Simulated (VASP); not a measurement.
Write the native input for VASP 6.6.1 that does the following.

| Property | Result |
| --- | --- |
| Task | single point |
| Functional | LDA |
| Potentials or basis | VASP PAW LDA potentials, release 64 (Zn, Se) |
| Cutoff | 500 eV |
| k mesh | 11 × 11 × 11 |
| Occupations | fermi-dirac, width 0.08 eV |
| Spin | no spin polarisation |
| Dipole correction | no |
| Further INCAR settings | ALGO = Normal; EDIFF = 1e-06; NBANDS = 16 |

The structure of ZnSe (zincblende type) lies in POSCAR:

```
ZnSe
1.0
    0.0000000000      2.2809103470      2.2809103470
    2.2809103470      0.0000000000      2.2809103470
    2.2809103470      2.2809103470      0.0000000000
Zn Se
1 1
Direct
    0.0000000000      0.0000000000      0.0000000000
    0.2500000000      0.2500000000      0.2500000000
```

These files were run (other wordings do the same):

INCAR

```
PREC     = Accurate       # precision mode
ENCUT    = 500            # plane-wave cutoff, eV
EDIFF    = 1E-6           # SCF threshold, eV
ISMEAR   = -1             # smearing method
SIGMA    = 0.08           # smearing width, eV
LREAL    = F              # projectors in reciprocal space
LASPH    = T              # aspherical terms in the spheres
NELM     = 120            # most SCF steps
ALGO     = Normal         # electronic algorithm
ISIF     = 2              # what is computed and relaxed
LWAVE    = F              # write WAVECAR
LCHARG   = T              # write CHGCAR
GGA      = CA             # functional
LELF     = T              # ELF
LVHAR    = T            
NBANDS   = 16             # bands
GGA_COMPAT= F
```

KPOINTS

```
Automatic mesh
0
Gamma
  11 11 11
```

Potentials or basis: VASP PAW LDA potentials, release 64 (Zn, Se).

Launch:

```sh
$ cat potpaw_LDA.64/Zn/POTCAR potpaw_LDA.64/Se/POTCAR > POTCAR
$ mpirun -np 1 vasp_std > vasp.out
```

Results of the run:

The pressure is 169.4 GPa and the band gap on the k mesh is 0.69 eV (least direct gap 4.10 eV).

Caveat: the cell stands under pressure; semilocal functionals underestimate gaps, and a narrow one can read as zero; an odd mesh through Γ misses points on the zone boundary, where band edges can lie.

Run time: 28 s on 1 thread of Intel Xeon 8259CL, on a shared host, peak memory 0.14 GiB.
